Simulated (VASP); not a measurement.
# Fe (P6/mmm) in VASP: further runs

Runs on Fe. Level: PBE. Tasks: single point, relaxation of cell and atoms.

Everything below comes from runs of VASP 6.6.1. Logs are shortened: lines on timing, memory, paths and dates and some standing lists are left out, and cuts for length are marked.

## 1. The cell of the first run

The structure is hexagonal, space group P6/mmm (No. 191). The conventional cell has a = 3.910 Å, b = 3.910 Å, c = 2.457 Å, α = 90.00°, β = 90.00°, γ = 120.00°. Fe (site symmetry 6/mmm) has 14 Fe at 2.46 to 2.57 Å within 3.2 Å. Within 3.0 Å of Fe (site symmetry -6m2) lie 11 Fe at 2.26 to 2.57 Å.

This isn't the form of Fe at room conditions, which is bcc.

## 2. Single point, PBE (10.84 Å³/atom)

The input, INCAR:

```
SYSTEM = Fe
PREC = Accurate ; ENCUT = 520
EDIFF = 1E-6 ; ISMEAR = -1
SIGMA = 0.1 ; LREAL = .FALSE.
LASPH = .TRUE. ; NELM = 80
ALGO = Normal ; ISIF = 2
LWAVE = .FALSE. ; LCHARG = .TRUE.
GGA = PE ; LELF = .TRUE.
LVHAR = .TRUE. ; NBANDS = 19
```

The input, KPOINTS:

```
Automatic mesh
0
G
  12 12 17
  0 0 0
```

The input, POSCAR:

```
Fe
1.0
    3.9096777314      0.0000000000      0.0000000000
   -1.9548388657      3.3858802360      0.0000000000
    0.0000000000      0.0000000000      2.4570284543
Fe
3
Direct
    1.0000000000      0.0000000000      0.0000000000
    0.3333333333      0.6666666667      0.5000000000
    0.6666666667      0.3333333333      0.5000000000
```

Potentials or basis: VASP PAW PBE potentials, release 64 (Fe).

The run is started by

```sh
> cat potpaw_PBE.64/Fe/POTCAR > POTCAR
> mpirun -np 1 vasp_std > vasp.out
```

OUTCAR:

```text
SYSTEM = Fe
   PREC = Accurate
   ENCUT = 520
   EDIFF = 1E-6
   ISMEAR = -1
   LREAL = .FALSE.
   LASPH = .TRUE.
   NELM = 80
   ISIF = 2
   GGA = PE

 ion  position               nearest neighbor table
   1  0.000  0.000  0.000-   2 2.57   3 2.57   2 2.57   3 2.57   2 2.57   2 2.57   3 2.57   3 2.57
                             3 2.57   3 2.57   2 2.57   2 2.57
   2  0.333  0.667  0.500-   3 2.26   3 2.26   3 2.26   1 2.57   1 2.57   1 2.57   1 2.57   1 2.57
                             1 2.57
   3  0.667  0.333  0.500-   2 2.26   2 2.26   2 2.26   1 2.57   1 2.57   1 2.57   1 2.57   1 2.57
                             1 2.57

  LATTYP: Found a hexagonal cell.
 ALAT       =     3.9096777314
 C/A-ratio  =     0.6284478218

  Lattice vectors:

 A1 = (   3.9096777314,   0.0000000000,   0.0000000000)
 A2 = (  -1.9548388657,   3.3858802360,   0.0000000000)
 A3 = (   0.0000000000,   0.0000000000,   2.4570284543)

Analysis of symmetry for initial positions (statically):
=====================================================================
 Subroutine PRICEL returns:
 Original cell was already a primitive cell.

 Routine SETGRP: Setting up the symmetry group for a
 hexagonal supercell.

 Subroutine GETGRP returns: Found 24 space group operations
 (whereof 24 operations were pure point group operations)
 out of a pool of 24 trial point group operations.

The static configuration has the point symmetry D_6h.

Analysis of symmetry for dynamics (positions and initial velocities):
=====================================================================
 Subroutine PRICEL returns:
 Original cell was already a primitive cell.

 Routine SETGRP: Setting up the symmetry group for a
 hexagonal supercell.

 Subroutine GETGRP returns: Found 24 space group operations
 (whereof 24 operations were pure point group operations)
 out of a pool of 24 trial point group operations.

The dynamic configuration has the point symmetry D_6h.

 Subroutine INISYM returns: Found 24 space group operations
 (whereof 24 operations are pure point group operations),
 and found     1 'primitive' translations

----------------------------------------------------------------------------------------

                                     Primitive cell

  volume of cell :      32.5254

  direct lattice vectors                    reciprocal lattice vectors
     3.909677731  0.000000000  0.000000000     0.255775557  0.147672087  0.000000000
    -1.954838866  3.385880236  0.000000000     0.000000000  0.295344174  0.000000000
     0.000000000  0.000000000  2.457028454     0.000000000  0.000000000  0.406995694

  length of vectors
     3.909677731  3.909677731  2.457028454     0.295344174  0.295344174  0.406995694

  position of ions in fractional coordinates (direct lattice)
     0.000000000  0.000000000  0.000000000
     0.333333333  0.666666667  0.500000000
     0.666666667  0.333333333  0.500000000

  ion indices of the primitive-cell ions
   primitive index   ion index
                 1           1
                 2           2
                 3           3

----------------------------------------------------------------------------------------

 KPOINTS: Automatic mesh

Automatic generation of k-mesh.
 Grid dimensions read from file:
 generate k-points for:   12   12   17

 Generating k-lattice:

  Cartesian coordinates                     Fractional coordinates (reciprocal lattice)
     0.021314630  0.012306007  0.000000000     0.083333333  0.000000000  0.000000000
     0.000000000  0.024612014  0.000000000     0.000000000  0.083333333  0.000000000
     0.000000000  0.000000000  0.023940923     0.000000000  0.000000000  0.058823529

  Length of vectors
     0.024612014  0.024612014  0.023940923

  Shift w.r.t. Gamma in fractional coordinates (k-lattice)
     0.000000000  0.000000000  0.000000000

 Subroutine IBZKPT returns following result:
 ===========================================

 Found    171 irreducible k-points:

 Following reciprocal coordinates:
            Coordinates               Weight
  0.000000  0.000000  0.000000      1.000000
  0.083333  0.000000  0.000000      6.000000
  0.166667  0.000000  0.000000      6.000000
  0.250000  0.000000  0.000000      6.000000
  0.333333  0.000000  0.000000      6.000000
  0.416667  0.000000  0.000000      6.000000
[... 16 lines left out ...]
  0.250000  0.000000  0.058824     12.000000
  0.333333  0.000000  0.058824     12.000000
 [... further k-points ...]
   k-points           NKPTS =    171   k-points in BZ     NKDIM =    171   number of bands    NBANDS=     19
   number of dos      NEDOS =    301   number of ions     NIONS =      3
   total plane-waves  NPLWV =  16200
   dimension x,y,z NGX =    30 NGY =   30 NGZ =   18
   dimension x,y,z NGXF=    60 NGYF=   60 NGZF=   36
   ions per type =               3
   NGX,Y,Z   is equivalent  to a cutoff of  12.76, 12.76, 12.18 a.u.
   NGXF,Y,Z  is equivalent  to a cutoff of  25.51, 25.51, 24.36 a.u.
 SYSTEM =  Fe
   PREC   = accura    normal or accurate (medium, high low for compatibility)
   ISTART =      0    job   : 0-new  1-cont  2-samecut
   ICHARG =      2    charge: 1-file 2-atom 10-const
   ISPIN  =      1    spin polarized calculation?
   LNONCOLLINEAR =      F non collinear calculations
   LSORBIT =      F    spin-orbit coupling
   LASPH  =      T    aspherical Exc in radial PAW
   ENCUT  =  520.0 eV  38.22 Ry    6.18 a.u.   7.27  7.27  4.57*2*pi/ulx,y,z
   NELM   =     80;   NELMIN=  2; NELMDL= -5     # of ELM steps
   EDIFF  = 0.1E-05   stopping-criterion for ELM
   LREAL  =      F    real-space projection
   EDIFFG = 0.1E-04   stopping-criterion for IOM
   NSW    =      0    number of steps for IOM
   IBRION =     -1    ionic relax: 0-MD 1-quasi-New 2-CG
   NFREE  =      0    steps in history (QN), initial steepest desc. (CG)
   ISIF   =      2    stress and relaxation
   ISYM   =      2    0-nonsym 1-usesym 2-fastsym
   POTIM  = 0.5000    time-step for ionic-motion
   TEBEG  =    0.0;   TEEND  =   0.0 temperature during run
   PSTRESS=    0.0 pullay stress
   NELECT =      24.0000    total number of electrons
   NUPDOWN=      -1.0000    fix difference up-down
   EMIN   =  10.00;   EMAX   =-10.00  energy-range for DOS
   EFERMI =   0.00;   METHOD = LEGACY
   ISMEAR =    -1;   SIGMA  =   0.10  broadening in eV -4-tet -1-fermi 0-gaus
   EFERMI_NEDOS =   21; number of points for ismear=-14 and -15
   IALGO  =     38    algorithm
   IMIX   =      4    mixing-type and parameters
     AMIX     =   0.40;   BMIX     =  1.00
     AMIX_MAG =   1.60;   BMIX_MAG =  1.00
  volume/ion in A,a.u.               =      10.84        73.16
  Fermi-wavevector in a.u.,A,eV,Ry     =   1.479350  2.795567 29.776038  2.188477
  Thomas-Fermi vector in A             =   2.593519
   LORBIT       =      0    0 simple, 1 ext, 2 COOP (PROOUT), +10 PAW based schemes
   GGA     = PE    functional components
   LHFCALC =     F    Hartree Fock is set to
   AEXX    =    0.0000 exact exchange contribution
   IVDW    =     0    specifies the selected vdW correction
   LEPSILON=     F    determine dielectric tensor
   LRPA    =     F    only Hartree local field effects (RPA)
 non-spin polarized calculation
  energy-cutoff  :      520.00
  volume of cell :       32.53
 maximum number of plane-waves:       915
 NGX is ok and might be reduce to    30
   NGX = 15   NGY = 15   NGZ =  9

 number of electron      23.9999983 magnetization

 Free energy of the ion-electron system (eV)
  ---------------------------------------------------
  ext. energy  EPLUGINS =         0.00000000
  ---------------------------------------------------
  free energy    TOTEN  =       -23.99772120 eV

  energy without entropy =      -23.80537275  energy(sigma->0) =      -23.90154697

 E-fermi :   6.3438     XC(G=0): -13.4196

 val. band max:        6.3371989486   @ k =   0.4167   0.0833   0.1765
 cond. band min:       6.3443735150   @ k =   0.2500   0.0000   0.0588
 fundamental gap:      0.0071745664
 Fermi energy:         6.3438374264

 k-point     1 :       0.0000    0.0000    0.0000
  band No.  band energies     occupation
      1      -2.3122      2.00000
      2       2.2211      2.00000
      3       3.6562      2.00000
      4       3.6562      2.00000
      5       3.6954      2.00000
      6       3.6954      2.00000
[... 11 lines left out ...]
     18      13.9587      0.00000
     19      13.9591      0.00000

 k-point     2 :       0.0833    0.0000    0.0000
  band No.  band energies     occupation
      1      -2.2101      2.00000
      2       2.2412      2.00000
      3       3.3219      2.00000
      4       3.4641      2.00000
      5       3.7607      2.00000
      6       3.9938      2.00000
[... 11 lines left out ...]
     18      12.6393      0.00000
     19      14.8312      0.00000

 k-point     3 :       0.1667    0.0000    0.0000
  band No.  band energies     occupation
      1      -1.9085      2.00000
      2       2.2617      2.00000
      3       2.9401      2.00000
      4       3.3542      2.00000
      5       3.5388      2.00000
      6       4.2943      2.00000
[... 11 lines left out ...]
     18      11.3924      0.00000
     19      14.9305      0.00000

 k-point     4 :       0.2500    0.0000    0.0000
  band No.  band energies     occupation
      1      -1.4218      2.00000
      2       2.1307      2.00000
      3       2.7007      2.00000
      4       3.2415      2.00000
      5       3.3339      2.00000
      6       4.2429      2.00000
[... 407 lines left out ...]
     18      11.5115      0.00000
     19      14.9599      0.00000

 k-point    23 :       0.2500    0.0000    0.0588
  band No.  band energies     occupation
      1      -1.3320      2.00000
      2       2.1897      2.00000
      3       2.7351      2.00000
      4       3.2310      2.00000
      5       3.3176      2.00000
      6       4.2906      2.00000
[... 11 lines left out ...]
     18      10.3632      0.00000
     19      14.8875      0.00000

 k-point    24 :       0.3333    0.0000    0.0588
  band No.  band energies     occupation
      1      -0.6915      2.00000
      2       1.9141      2.00000
      3       2.3959      2.00000
      4       3.1969      2.00000
      5       3.3731      2.00000
      6       4.1451      2.00000
[... 11 lines left out ...]
     18       9.3098      0.00000
     19      14.8308      0.00000

 [... further k-points ...]

------------------------ aborting loop because EDIFF is reached ----------------------------------------

  FORCE on cell =-STRESS in cart. coord.  units (eV):
  Direction    XX          YY          ZZ          XY          YZ          ZX
  --------------------------------------------------------------------------------------
  -------------------------------------------------------------------------------------
  Total       -2.1120872     -2.1120872     -1.9598376     -0.0000000      0.0000000      0.0000000
  in kB     -104.0398408   -104.0398408    -96.5401432     -0.0000000      0.0000000      0.0000000
  external PRESSURE =    -101.5399416 kB  Pullay stress =       0.0000000 kB

 VOLUME and BASIS-vectors are now :
 -----------------------------------------------------------------------------
  energy-cutoff  :      520.00
  volume of cell :       32.53
      direct lattice vectors                 reciprocal lattice vectors
     3.909677731  0.000000000  0.000000000     0.255775557  0.147672087  0.000000000
    -1.954838866  3.385880236  0.000000000     0.000000000  0.295344174  0.000000000
     0.000000000  0.000000000  2.457028454     0.000000000  0.000000000  0.406995694

 POSITION                                       TOTAL-FORCE (eV/Angst)
 -----------------------------------------------------------------------------------
      0.00000      0.00000      0.00000        -0.000000      0.000000      0.000000
     -0.00000      2.25725      1.22851         0.000000      0.000000     -0.000000
      1.95484      1.12863      1.22851        -0.000000     -0.000000      0.000000
 -----------------------------------------------------------------------------------
    total drift:                               -0.000000      0.000000      0.000000

  FREE ENERGIE OF THE ION-ELECTRON SYSTEM (eV)
  ---------------------------------------------------
  free  energy   TOTEN  =       -23.9977211987 eV

  energy  without entropy=      -23.8053727486  energy(sigma->0) =      -23.90154697
```

Run time: 47 s. Hardware: 1 thread of Intel Xeon 6975P-C (Granite Rapids), shared host; peak memory 0.21 GiB.

What came out:

```yaml
Free_energy: -23.9977 eV
Pressure: -10.2 GPa
Band_gap_on_the_k_mesh: zero (bands 12 and 13 overlap by 1.35 eV)
```

Levels at points of the mesh, in eV from the Fermi level:
```csv
k point,band 10,band 11,band 12,band 13,band 14,band 15
"(0.00, 0.00, 0.00)",-1.24,-0.80,-0.80,-0.72,-0.72,0.89
"(0.50, 0.00, 0.00)",-0.67,-0.61,0.23,0.44,0.47,0.47
```

Caveat: the cell stands under tension; the run has no spin polarisation.

[end of part 1 of 2]
